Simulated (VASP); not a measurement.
# Ga (P6/mmm) in VASP: single point with PBE

Aim: the single point of Ga with PBE.

Everything below comes from runs of VASP 6.6.1. Logs are shortened: lines on timing, memory, paths and dates and some standing lists are left out, and cuts for length are marked.

## 1. The cell of the first run

It takes space group P6/mmm (No. 191, hexagonal). Conventional cell: a = 2.095 Å, b = 2.095 Å, c = 4.474 Å, α = 90.00°, β = 90.00°, γ = 120.00°. Within 2.8 Å of Ga (site symmetry 6/mmm) lie 6 Ga at 2.09 Å.

This isn't the form of Ga at room conditions, which is orthorhombic.

## 2. Single point, PBE (B replaced by Ga, lengths x 1.271, strained)

The input, INCAR:

```
  PREC = Accurate
  ENCUT = 500
  EDIFF = 1E-6
  ISMEAR = 0
  SIGMA = 0.1
  LREAL = F
  LASPH = T
  NELM = 120
  ALGO = Normal
  ISIF = 2
  LWAVE = F
  LCHARG = T
  GGA = PE
  LELF = T
  LVHAR = T
  NBANDS = 12
  GGA_COMPAT = F
```

The input, KPOINTS:

```
Automatic mesh
0
Gamma
  24 24 10
```

The input, POSCAR:

```
Ga
1.0
    2.0949332848      0.0000000000      0.0000000000
   -1.0474666424      1.8142654438      0.0000000000
    0.0000000000      0.0000000000      4.4735773783
Ga
1
Direct
    0.0000000000      0.0000000000      0.0000000000
```

Potentials or basis: VASP PAW PBE potentials, release 64 (Ga_d).

The run is started by

```sh
cat potpaw_PBE.64/Ga_d/POTCAR > POTCAR
mpirun -np 1 vasp_std > vasp.out
```

OUTCAR:

```text
PREC = Accurate
   ENCUT = 500
   EDIFF = 1E-6
   ISMEAR = 0
   LREAL = F
   LASPH = T
   NELM = 120
   ISIF = 2
   GGA = PE

 ion  position               nearest neighbor table
   1  0.000  0.000  0.000-

  LATTYP: Found a hexagonal cell.
 ALAT       =     2.0949332848
 C/A-ratio  =     2.1354271331

  Lattice vectors:

 A1 = (   2.0949332848,   0.0000000000,   0.0000000000)
 A2 = (  -1.0474666424,   1.8142654438,   0.0000000000)
 A3 = (   0.0000000000,   0.0000000000,   4.4735773783)

Analysis of symmetry for initial positions (statically):
=====================================================================
 Subroutine PRICEL returns:
 Original cell was already a primitive cell.

 Routine SETGRP: Setting up the symmetry group for a
 hexagonal supercell.

 Subroutine GETGRP returns: Found 24 space group operations
 (whereof 24 operations were pure point group operations)
 out of a pool of 24 trial point group operations.

The static configuration has the point symmetry D_6h.

Analysis of symmetry for dynamics (positions and initial velocities):
=====================================================================
 Subroutine PRICEL returns:
 Original cell was already a primitive cell.

 Routine SETGRP: Setting up the symmetry group for a
 hexagonal supercell.

 Subroutine GETGRP returns: Found 24 space group operations
 (whereof 24 operations were pure point group operations)
 out of a pool of 24 trial point group operations.

The dynamic configuration has the point symmetry D_6h.

 Subroutine INISYM returns: Found 24 space group operations
 (whereof 24 operations are pure point group operations),
 and found     1 'primitive' translations

----------------------------------------------------------------------------------------

                                     Primitive cell

  volume of cell :      17.0030

  direct lattice vectors                    reciprocal lattice vectors
     2.094933285  0.000000000  0.000000000     0.477342170  0.275593630  0.000000000
    -1.047466642  1.814265444  0.000000000     0.000000000  0.551187261  0.000000000
     0.000000000  0.000000000  4.473577378     0.000000000  0.000000000  0.223534750

  length of vectors
     2.094933285  2.094933285  4.473577378     0.551187261  0.551187261  0.223534750

  position of ions in fractional coordinates (direct lattice)
     0.000000000  0.000000000  0.000000000

  ion indices of the primitive-cell ions
   primitive index   ion index
                 1           1

----------------------------------------------------------------------------------------

 KPOINTS: Automatic mesh

Automatic generation of k-mesh.
 Grid dimensions read from file:
 generate k-points for:   24   24   10

 Generating k-lattice:

  Cartesian coordinates                     Fractional coordinates (reciprocal lattice)
     0.019889257  0.011483068  0.000000000     0.041666667 -0.000000000  0.000000000
     0.000000000  0.022966136  0.000000000     0.000000000  0.041666667  0.000000000
     0.000000000  0.000000000  0.022353475     0.000000000  0.000000000  0.100000000

  Length of vectors
     0.022966136  0.022966136  0.022353475

  Shift w.r.t. Gamma in fractional coordinates (k-lattice)
     0.000000000  0.000000000  0.000000000

 Subroutine IBZKPT returns following result:
 ===========================================

 Found    366 irreducible k-points:

 Following reciprocal coordinates:
            Coordinates               Weight
  0.000000  0.000000  0.000000      1.000000
  0.041667  0.000000  0.000000      6.000000
  0.083333  0.000000  0.000000      6.000000
  0.125000  0.000000  0.000000      6.000000
  0.166667  0.000000  0.000000      6.000000
  0.208333  0.000000  0.000000      6.000000
[... 16 lines left out ...]
  0.416667  0.041667  0.000000     12.000000
  0.458333  0.041667  0.000000     12.000000
 [... further k-points ...]
   k-points           NKPTS =    366   k-points in BZ     NKDIM =    366   number of bands    NBANDS=     12
   number of dos      NEDOS =    301   number of ions     NIONS =      1
   total plane-waves  NPLWV =   9216
   dimension x,y,z NGX =    16 NGY =   16 NGZ =   36
   dimension x,y,z NGXF=    32 NGYF=   32 NGZF=   72
   ions per type =               1
   NGX,Y,Z   is equivalent  to a cutoff of  12.70, 12.70, 13.38 a.u.
   NGXF,Y,Z  is equivalent  to a cutoff of  25.39, 25.39, 26.76 a.u.
 SYSTEM =  unknown system
   PREC   = accura    normal or accurate (medium, high low for compatibility)
   ISTART =      0    job   : 0-new  1-cont  2-samecut
   ICHARG =      2    charge: 1-file 2-atom 10-const
   ISPIN  =      1    spin polarized calculation?
   LNONCOLLINEAR =      F non collinear calculations
   LSORBIT =      F    spin-orbit coupling
   LASPH  =      T    aspherical Exc in radial PAW
   ENCUT  =  500.0 eV  36.75 Ry    6.06 a.u.   3.82  3.82  8.16*2*pi/ulx,y,z
   NELM   =    120;   NELMIN=  2; NELMDL= -5     # of ELM steps
   EDIFF  = 0.1E-05   stopping-criterion for ELM
   LREAL  =      F    real-space projection
   EDIFFG = 0.1E-04   stopping-criterion for IOM
   NSW    =      0    number of steps for IOM
   IBRION =     -1    ionic relax: 0-MD 1-quasi-New 2-CG
   NFREE  =      0    steps in history (QN), initial steepest desc. (CG)
   ISIF   =      2    stress and relaxation
   ISYM   =      2    0-nonsym 1-usesym 2-fastsym
   POTIM  = 0.5000    time-step for ionic-motion
   TEBEG  =    0.0;   TEEND  =   0.0 temperature during run
   PSTRESS=    0.0 pullay stress
   NELECT =      13.0000    total number of electrons
   NUPDOWN=      -1.0000    fix difference up-down
   EMIN   =  10.00;   EMAX   =-10.00  energy-range for DOS
   EFERMI =   0.00;   METHOD = LEGACY
   ISMEAR =     0;   SIGMA  =   0.10  broadening in eV -4-tet -1-fermi 0-gaus
   EFERMI_NEDOS =   21; number of points for ismear=-14 and -15
   IALGO  =     38    algorithm
   IMIX   =      4    mixing-type and parameters
     AMIX     =   0.40;   BMIX     =  1.00
     AMIX_MAG =   1.60;   BMIX_MAG =  1.00
  volume/ion in A,a.u.               =      17.00       114.74
  Fermi-wavevector in a.u.,A,eV,Ry     =   1.496973  2.828869 30.489677  2.240928
  Thomas-Fermi vector in A             =   2.608921
   LORBIT       =      0    0 simple, 1 ext, 2 COOP (PROOUT), +10 PAW based schemes
   GGA     = PE    functional components
   LHFCALC =     F    Hartree Fock is set to
   AEXX    =    0.0000 exact exchange contribution
   IVDW    =     0    specifies the selected vdW correction
   LEPSILON=     F    determine dielectric tensor
   LRPA    =     F    only Hartree local field effects (RPA)
 non-spin polarized calculation
 Gauss-broadening in eV      SIGMA  =   0.10
  energy-cutoff  :      500.00
  volume of cell :       17.00
 maximum number of plane-waves:       450
 NGX is ok and might be reduce to    16

 number of electron      13.0000002 magnetization

 Free energy of the ion-electron system (eV)
  ---------------------------------------------------
  ext. energy  EPLUGINS =         0.00000000
  ---------------------------------------------------
  free energy    TOTEN  =         0.53252803 eV

  energy without entropy =        0.53424975  energy(sigma->0) =        0.53338889

 E-fermi :   7.0758     XC(G=0): -10.5956

 val. band max:        7.0578133813   @ k =   0.2083   0.2083   0.4000
 cond. band min:       7.0763472163   @ k =   0.4583   0.0000   0.2000
 fundamental gap:      0.0185338350
 Fermi energy:         7.0757580461

 k-point     1 :       0.0000    0.0000    0.0000
  band No.  band energies     occupation
      1     -12.5905      2.00000
      2     -11.1334      2.00000
      3     -11.1334      2.00000
      4      -9.7228      2.00000
      5      -9.7228      2.00000
      6      -7.8653      2.00000
      7       1.6275      2.00000
      8       8.0684      0.00000
      9      25.8827      0.00000
     10      28.2221      0.00000
     11      31.2960      0.00000
     12      37.7134      0.00000

 k-point     2 :       0.0417    0.0000    0.0000
  band No.  band energies     occupation
      1     -12.5378      2.00000
      2     -11.1500      2.00000
      3     -11.1043      2.00000
      4      -9.7575      2.00000
      5      -9.7277      2.00000
      6      -7.8181      2.00000
      7       1.7339      2.00000
      8       8.1386      0.00000
      9      25.9736      0.00000
     10      28.2570      0.00000
     11      30.8493      0.00000
     12      36.4166      0.00000

 k-point     3 :       0.0833    0.0000    0.0000
  band No.  band energies     occupation
      1     -12.3894      2.00000
      2     -11.1939      2.00000
      3     -11.0187      2.00000
      4      -9.8568      2.00000
      5      -9.7423      2.00000
      6      -7.6720      2.00000
      7       2.0489      2.00000
      8       8.3492      0.00000
      9      26.2456      0.00000
     10      28.2972      0.00000
     11      29.4490      0.00000
     12      34.5449      0.00000
[... 286 lines left out ...]
 k-point    23 :       0.4167    0.0417    0.0000
  band No.  band energies     occupation
      1     -12.5525      2.00000
      2     -11.2389      2.00000
      3     -10.0183      2.00000
      4      -9.8869      2.00000
      5      -9.3934      2.00000
      6      -0.2842      2.00000
      7       7.7939      0.00000
      8      11.2394      0.00000
      9      16.4545      0.00000
     10      17.7578      0.00000
     11      21.9361      0.00000
     12      23.5490      0.00000

 k-point    24 :       0.4583    0.0417    0.0000
  band No.  band energies     occupation
      1     -12.5941      2.00000
      2     -11.2807      2.00000
      3     -10.0285      2.00000
      4      -9.8252      2.00000
      5      -9.3334      2.00000
      6       0.7362      2.00000
      7       6.4987      2.00000
      8      12.5369      0.00000
      9      16.1935      0.00000
     10      17.9074      0.00000
     11      20.2227      0.00000
     12      23.2521      0.00000

 [... further k-points ...]

------------------------ aborting loop because EDIFF is reached ----------------------------------------

  FORCE on cell =-STRESS in cart. coord.  units (eV):
  Direction    XX          YY          ZZ          XY          YZ          ZX
  --------------------------------------------------------------------------------------
  -------------------------------------------------------------------------------------
  Total       15.6850592     15.6850592     -0.1103919     -0.0000000     -0.0000000      0.0000000
  in kB     1477.9875183   1477.9875181    -10.4021172     -0.0000000     -0.0000000      0.0000000
  external PRESSURE =     981.8576397 kB  Pullay stress =       0.0000000 kB

 VOLUME and BASIS-vectors are now :
 -----------------------------------------------------------------------------
  energy-cutoff  :      500.00
  volume of cell :       17.00
      direct lattice vectors                 reciprocal lattice vectors
     2.094933285  0.000000000  0.000000000     0.477342170  0.275593630  0.000000000
    -1.047466642  1.814265444  0.000000000     0.000000000  0.551187261  0.000000000
     0.000000000  0.000000000  4.473577378     0.000000000  0.000000000  0.223534750

 POSITION                                       TOTAL-FORCE (eV/Angst)
 -----------------------------------------------------------------------------------
      0.00000      0.00000      0.00000         0.000000      0.000000      0.000000
 -----------------------------------------------------------------------------------
    total drift:                               -0.000000      0.000000      0.000000

  FREE ENERGIE OF THE ION-ELECTRON SYSTEM (eV)
  ---------------------------------------------------
  free  energy   TOTEN  =         0.5325280265 eV

  energy  without entropy=        0.5342497456  energy(sigma->0) =        0.53338889
```

Wall time 73 s (1 thread of Intel Xeon 8259CL, shared host); peak memory 0.18 GiB.

Results:

```yaml
Free_energy: 0.5325 eV
Pressure: 98.2 GPa
Band_gap_on_the_k_mesh: zero (an odd number of electrons rules out a gap without spin polarisation)
```

Levels at points of the mesh, in eV from the Fermi level:
| k point | band 4 | band 5 | band 6 | band 7 | band 8 | band 9 | band 10 | band 11 |
| --- | --- | --- | --- | --- | --- | --- | --- | --- |
| (0.00, 0.00, 0.00) | -16.80 | -16.80 | -14.94 | -5.45 | 0.99 | 18.81 | 21.15 | 24.22 |
| (0.50, 0.00, 0.00) | -16.89 | -16.35 | -6.28 | -0.81 | 5.64 | 8.79 | 11.17 | 12.74 |
| (0.00, 0.00, 0.50) | -16.80 | -16.80 | -14.78 | -6.82 | 6.52 | 8.43 | 24.25 | 30.82 |
| (0.50, 0.00, 0.50) | -16.89 | -16.35 | -6.21 | -0.54 | 4.28 | 6.74 | 17.00 | 17.25 |

Caveat: the cell differs from its parent crystal (B replaced by Ga, lengths x 1.271, strained); the stress differs along the axes, from -1 to 148 GPa.
